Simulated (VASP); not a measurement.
# Si (P1) in VASP: single point with HSE06

Aim: the single point of Si with HSE06.

Everything below comes from runs of VASP 6.6.1. Logs are shortened: lines on timing, memory, paths and dates and some standing lists are left out, and cuts for length are marked.

## 1. The cell of the first run

The typed cell holds 15 atoms: a = 10.860 Å, b = 5.430 Å, c = 5.430 Å, α = 90.00°, β = 90.00°, γ = 90.00°.

## 2. Single point, HSE06

POSCAR

```
Si
1.0
   10.8600000000      0.0000000000      0.0000000000
    0.0000000000      5.4300000000      0.0000000000
    0.0000000000      0.0000000000      5.4300000000
Si
15
Direct
    0.1375740000      0.0676860000      0.2211590000
    0.1398620000      0.5746580000      0.7304090000
    0.3909240000      0.0742970000      0.7276950000
    0.2574690000      0.3207770000      0.4802250000
    0.2617400000      0.8177910000      0.9807610000
    0.5114750000      0.3159760000      0.9835420000
    0.5049700000      0.8276100000      0.4830310000
    0.6387240000      0.0664420000      0.2258840000
    0.6413080000      0.5692360000      0.7369880000
    0.8881870000      0.0679860000      0.7283270000
    0.8859650000      0.5743010000      0.2314170000
    0.7606760000      0.3129470000      0.4860220000
    0.7644030000      0.8259770000      0.9692560000
    0.0132100000      0.3211360000      0.9701620000
    0.0075500000      0.8325670000      0.4815200000
```

INCAR.step1

```
SYSTEM = Si
PREC = Accurate
ENCUT = 400
EDIFF = 1E-5
ISMEAR = 0
SIGMA = 0.01
LREAL = .FALSE.
LASPH = .TRUE.
NELM = 120
ALGO = Normal
ISIF = 2
LWAVE = .TRUE.
LCHARG = .FALSE.
NBANDS = 43
GGA = PE
NELECT = 62.0
GGA_COMPAT = .FALSE.
```

INCAR.step2

```
SYSTEM = Si
PREC = Accurate
ENCUT = 400
EDIFF = 1E-6
ISMEAR = 0
SIGMA = 0.01
LREAL = .FALSE.
LASPH = .TRUE.
NELM = 120
ALGO = Normal
ISIF = 2
LWAVE = .FALSE.
LCHARG = .FALSE.
GGA = PE
LHFCALC = .TRUE.
HFSCREEN = 0.2079
PRECFOCK = Fast
NBANDS = 43
ISTART = 1
NELECT = 62.0
GGA_COMPAT = .FALSE.
```

KPOINTS

```
Automatic mesh
0
G
  1 1 1
  0 0 0
```

Potentials or basis: VASP PAW PBE potentials, release 64 (Si).

Run with:

```
> cat potpaw_PBE.64/Si/POTCAR > POTCAR
> cp INCAR.step1 INCAR
> mpirun -np 1 vasp_gam > vasp.out
> cp INCAR.step2 INCAR
> mpirun -np 1 vasp_gam > vasp.out
```

OUTCAR:

```text
SYSTEM = Si
   PREC = Accurate
   ENCUT = 400
   EDIFF = 1E-6
   ISMEAR = 0
   LREAL = .FALSE.
   LASPH = .TRUE.
   NELM = 120
   ISIF = 2
   GGA = PE
   LHFCALC = .TRUE.
   HFSCREEN = 0.2079
   PRECFOCK = Fast
   ISTART = 1
   NELECT = 62.0

 ion  position               nearest neighbor table
   1  0.138  0.068  0.221-   5 2.32   4 2.36  14 2.36  15 2.37
   2  0.140  0.575  0.730-   5 2.31   4 2.32  14 2.34  15 2.42
   3  0.391  0.074  0.728-   7 2.26   6 2.32   4 2.39   5 2.41
   4  0.257  0.321  0.480-   2 2.32   1 2.36   3 2.39
   5  0.262  0.818  0.981-   2 2.31   1 2.32   3 2.41
   6  0.511  0.316  0.984-   3 2.32   8 2.34   9 2.38
   7  0.505  0.828  0.483-   3 2.26   8 2.40   9 2.46
   8  0.639  0.066  0.226-   6 2.34  13 2.35  12 2.35   7 2.40
   9  0.641  0.569  0.737-  13 2.31  12 2.34   6 2.38   7 2.46
  10  0.888  0.068  0.728-  15 2.26  13 2.29  12 2.33  14 2.34
  11  0.886  0.574  0.231-  15 2.36  13 2.37  12 2.40  14 2.41
  12  0.761  0.313  0.486-  10 2.33   9 2.34   8 2.35  11 2.40
  13  0.764  0.826  0.969-  10 2.29   9 2.31   8 2.35  11 2.37
  14  0.013  0.321  0.970-  10 2.34   2 2.34   1 2.36  11 2.41
  15  0.008  0.833  0.482-  10 2.26  11 2.36   1 2.37   2 2.42

  LATTYP: Found a simple tetragonal cell.
 ALAT       =     5.4300000000
 C/A-ratio  =     2.0000000000

  Lattice vectors:

 A1 = (   0.0000000000,   5.4300000000,   0.0000000000)
 A2 = (   0.0000000000,   0.0000000000,   5.4300000000)
 A3 = (  10.8600000000,   0.0000000000,   0.0000000000)

Analysis of symmetry for initial positions (statically):
=====================================================================
 Subroutine PRICEL returns:
 Original cell was already a primitive cell.

 Routine SETGRP: Setting up the symmetry group for a
 simple tetragonal supercell.

 Subroutine GETGRP returns: Found  1 space group operations
 (whereof  1 operations were pure point group operations)
 out of a pool of 16 trial point group operations.

The static configuration has the point symmetry C_1 .

Analysis of symmetry for dynamics (positions and initial velocities):
[... 130 lines left out ...]
   IALGO  =     38    algorithm
   IMIX   =      1    mixing-type and parameters
     AMIX     =   0.40;   BMIX     =  1.00
     AMIX_MAG =   1.60;   BMIX_MAG =  1.00
  volume/ion in A,a.u.               =      21.35       144.06
  Fermi-wavevector in a.u.,A,eV,Ry     =   0.947099  1.789758 12.204389  0.896997
  Thomas-Fermi vector in A             =   2.075160
   LORBIT       =      0    0 simple, 1 ext, 2 COOP (PROOUT), +10 PAW based schemes
   GGA     = PE    functional components
   LHFCALC =     T    Hartree Fock is set to
   PRECFOCK=fast      Normal, Fast or Accurate (Low or Medium for compatibility)
   ENCUT4O =  -1.0   cutoff for four orbital integrals eV
   NKREDX  =     1    reduce k-point grid by
   NKREDY  =     1    reduce k-point grid by
   NKREDZ  =     1    reduce k-point grid by
   AEXX    =    0.2500 exact exchange contribution
   HFSCREEN=    0.2079 screening length (either q_TF or 0.3 A-1)
   HFSCREENC=   0.2079 screening length for correlation (either q_TF or 0.3 A-1)
   ENCUTFOCK=  -1.0 apply spherical cutoff to Coloumb kernel
   IVDW    =     0    specifies the selected vdW correction
   LEPSILON=     F    determine dielectric tensor
   LRPA    =     F    only Hartree local field effects (RPA)
 non-spin polarized calculation
 Gauss-broadening in eV      SIGMA  =   0.01
  energy-cutoff  :      400.00
  volume of cell :      320.21
 maximum number of plane-waves:      2926
 NGX is ok and might be reduce to    70

 number of electron      61.9999999 magnetization

 Free energy of the ion-electron system (eV)
  ---------------------------------------------------
  ext. energy  EPLUGINS =         0.00000000
  ---------------------------------------------------
  free energy    TOTEN  =       -74.06205314 eV

  energy without entropy =      -74.06205314  energy(sigma->0) =      -74.06205314

 E-fermi :   5.9145     XC(G=0):  -7.7484

 val. band max:        5.8344213715   @ k =   0.0000   0.0000   0.0000
 cond. band min:       6.2128144228   @ k =   0.0000   0.0000   0.0000
 fundamental gap:      0.3783930513
 Fermi energy:         5.9145105888

 k-point     1 :       0.0000    0.0000    0.0000
  band No.  band energies     occupation
      1      -8.3573      2.00000
      2      -7.1904      2.00000
      3      -6.8098      2.00000
      4      -4.1172      2.00000
      5      -3.9600      2.00000
      6      -3.9270      2.00000
[... 35 lines left out ...]
     42       8.6691      0.00000
     43       8.7432      0.00000

------------------------ aborting loop because EDIFF is reached ----------------------------------------

  FORCE on cell =-STRESS in cart. coord.  units (eV):
  Direction    XX          YY          ZZ          XY          YZ          ZX
  --------------------------------------------------------------------------------------
  -------------------------------------------------------------------------------------
  Total        5.2228100     24.6281886     28.5960329     -1.7935071      3.5971452     -0.8636148
  in kB       26.1327626    123.2291827    143.0826207     -8.9739615     17.9986144     -4.3211682
  external PRESSURE =      97.4815220 kB  Pullay stress =       0.0000000 kB

 VOLUME and BASIS-vectors are now :
 -----------------------------------------------------------------------------
  energy-cutoff  :      400.00
  volume of cell :      320.21
      direct lattice vectors                 reciprocal lattice vectors
    10.860000000  0.000000000  0.000000000     0.092081031  0.000000000  0.000000000
     0.000000000  5.430000000  0.000000000     0.000000000  0.184162063  0.000000000
     0.000000000  0.000000000  5.430000000     0.000000000  0.000000000  0.184162063

 POSITION                                       TOTAL-FORCE (eV/Angst)
 -----------------------------------------------------------------------------------
      1.49405      0.36753      1.20089        -0.013349      0.152817     -0.500451
      1.51890      3.12039      3.96612         0.182441      0.009454      0.272875
      4.24543      0.40343      3.95138        -1.563538      0.317829      0.481020
      2.79611      1.74182      2.60762        -0.568187     -0.127308      0.430302
      2.84250      4.44061      5.32553        -0.051765      0.119901     -0.603063
      5.55462      1.71575      5.34063         0.970436      0.382526     -0.545592
      5.48397      4.49392      2.62286         1.117047     -0.787500      0.071669
      6.93654      0.36078      1.22655         0.588136     -0.170573     -0.090299
      6.96460      3.09095      4.00184        -0.478354      0.051493     -0.324261
      9.64571      0.36916      3.95482        -0.774873      0.701998      0.384946
      9.62158      3.11845      1.25659        -0.427976     -0.641621     -0.379813
      8.26094      1.69930      2.63910        -0.077443      0.720955     -0.319352
      8.30142      4.48506      5.26306         0.499919     -0.302243      1.189130
      0.14346      1.74377      5.26798         0.342359      0.290461      0.580720
      0.08199      4.52084      2.61465         0.255149     -0.718189     -0.647830
 -----------------------------------------------------------------------------------
    total drift:                               -0.000169     -0.000533      0.000359

  FREE ENERGIE OF THE ION-ELECTRON SYSTEM (eV)
  ---------------------------------------------------
  free  energy   TOTEN  =       -74.0620531385 eV

  energy  without entropy=      -74.0620531385  energy(sigma->0) =      -74.06205314
```

OUTCAR.step1:

```text
SYSTEM = Si
   PREC = Accurate
   ENCUT = 400
   EDIFF = 1E-5
   ISMEAR = 0
   LREAL = .FALSE.
   LASPH = .TRUE.
   NELM = 120
[... 294 lines left out ...]
      8.30142      4.48506      5.26306         0.586049     -0.353600      0.522024
      0.14346      1.74377      5.26798        -0.472593      0.481225      0.557654
      0.08199      4.52084      2.61465        -0.328446     -0.401695     -0.270295
 -----------------------------------------------------------------------------------
    total drift:                               -0.000190     -0.000712      0.001007

  FREE ENERGIE OF THE ION-ELECTRON SYSTEM (eV)
  ---------------------------------------------------
  free  energy   TOTEN  =       -60.6574472400 eV

  energy  without entropy=      -60.6465926479  energy(sigma->0) =      -60.65201994
```

OSZICAR.step1:

```text
N       E                     dE             d eps       ncg     rms          rms(c)
DAV:   1     0.258506732928E+03    0.25851E+03   -0.22934E+04    86   0.101E+03
DAV:   2    -0.403716631743E+02   -0.29888E+03   -0.27608E+03   116   0.186E+02
DAV:   3    -0.623481487922E+02   -0.21976E+02   -0.20960E+02   108   0.480E+01
DAV:   4    -0.630084690474E+02   -0.66032E+00   -0.63425E+00   100   0.968E+00
DAV:   5    -0.630283048504E+02   -0.19836E-01   -0.19821E-01   108   0.160E+00    0.133E+01
DAV:   6    -0.617415957900E+02    0.12867E+01   -0.10608E+01   116   0.743E+00    0.891E+00
DAV:   7    -0.608690323494E+02    0.87256E+00   -0.37247E+00   105   0.583E+00    0.604E+00
DAV:   8    -0.607817458144E+02    0.87287E-01   -0.18108E+00   116   0.400E+00    0.240E+00
DAV:   9    -0.606671970427E+02    0.11455E+00   -0.96281E-01   113   0.241E+00    0.112E+00
DAV:  10    -0.606684673498E+02   -0.12703E-02   -0.23310E-01    92   0.869E-01    0.967E-01
DAV:  11    -0.606552091658E+02    0.13258E-01   -0.23180E-02   100   0.471E-01    0.366E-01
DAV:  12    -0.606568811590E+02   -0.16720E-02   -0.70091E-03    92   0.266E-01    0.398E-01
DAV:  13    -0.606581995889E+02   -0.13184E-02   -0.10777E-02   124   0.189E-01    0.452E-01
DAV:  14    -0.606572305035E+02    0.96909E-03   -0.11225E-02   100   0.137E-01    0.192E-01
DAV:  15    -0.606574337595E+02   -0.20326E-03   -0.61859E-04    92   0.758E-02    0.171E-01
DAV:  16    -0.606574624342E+02   -0.28675E-04   -0.19037E-04    92   0.511E-02    0.987E-02
DAV:  17    -0.606574393266E+02    0.23108E-04   -0.17669E-04   116   0.407E-02    0.343E-02
DAV:  18    -0.606574472400E+02   -0.79134E-05   -0.64529E-05    92   0.228E-02
   1 F= -.60657447E+02 E0= -.60652020E+02  d E =-.108546E-01
```

Run time: 2.7 min. Hardware: 1 thread of Intel Xeon 8259CL, shared host; peak memory 0.36 GiB.

Results:

* Free energy: -74.0621 eV
* Largest force: 1.666 eV/Å

Forces in eV/Å, atoms in the order of the input:
```
Si  -0.013  0.153 -0.500
Si   0.182  0.009  0.273
Si  -1.564  0.318  0.481
Si  -0.568 -0.127  0.430
Si  -0.052  0.120 -0.603
Si   0.970  0.383 -0.546
Si   1.117 -0.787  0.072
Si   0.588 -0.171 -0.090
Si  -0.478  0.051 -0.324
Si  -0.775  0.702  0.385
Si  -0.428 -0.642 -0.380
Si  -0.077  0.721 -0.319
Si   0.500 -0.302  1.189
Si   0.342  0.290  0.581
Si   0.255 -0.718 -0.648
```

Caveat: the k points lie up to 1.16 Å⁻¹ apart, too coarse for converged energies, forces and pressures; the cell carries a net charge on a neutralising background, which shifts energy and pressure; the cell is charged against a uniform background, so pressure and absolute levels hang on convention; the PAW data sets were made with another functional, which shifts forces and pressure a little.
